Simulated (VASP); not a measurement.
Wanted: the native input for a VASP 6.6.1 run.

```
Task                   : single point
Functional             : PBEsol
Potentials or basis    : VASP PAW PBE potentials, release 64 (Ca_sv)
Cutoff                 : 500 eV
k mesh                 : 10 × 10 × 10
Occupations            : fermi-dirac, width 0.05 eV
Spin                   : no spin polarisation
Dipole correction      : no
Further INCAR settings : ALGO = Normal; EDIFF = 1e-06; NBANDS = 11
```

The structure of Ca lies in POSCAR:

```
Ca
1.0
   -2.2400000000      2.2400000000      2.2400000000
    2.2400000000     -2.2400000000      2.2400000000
    2.2400000000      2.2400000000     -2.2400000000
Ca
1
Direct
    0.0000000000      0.0000000000      0.0000000000
```

This isn't the form of Ca at room conditions, which is fcc.

These files were run (other wordings do the same):

INCAR

```
SYSTEM = Ca
  PREC = Accurate
  ENCUT = 500
  EDIFF = 1E-6
  ISMEAR = -1
  SIGMA = 0.05
  LREAL = .FALSE.
  LASPH = .TRUE.
  NELM = 120
  ALGO = Normal
  ISIF = 2
  LWAVE = .FALSE.
  LCHARG = .FALSE.
  GGA = PS
  NBANDS = 11
  GGA_COMPAT = .FALSE.
```

KPOINTS

```
regular mesh
0
G
  10 10 10
  0 0 0
```

Potentials or basis: VASP PAW PBE potentials, release 64 (Ca_sv).

Command:

```bash
$ cat potpaw_PBE.64/Ca_sv/POTCAR > POTCAR
$ mpirun -np 1 vasp_std > vasp.out
```

Results of the run:

- Pressure: -1.5 GPa
- Band gap on the k mesh: zero (bands 5 and 6 overlap by 0.27 eV)

Caveat: the PAW data sets were made with another functional, which shifts forces and pressure a little.

Wall time 12 s on 1 thread of AMD EPYC 7R13 Processor (Zen 3) (shared host), peak memory 0.13 GiB.
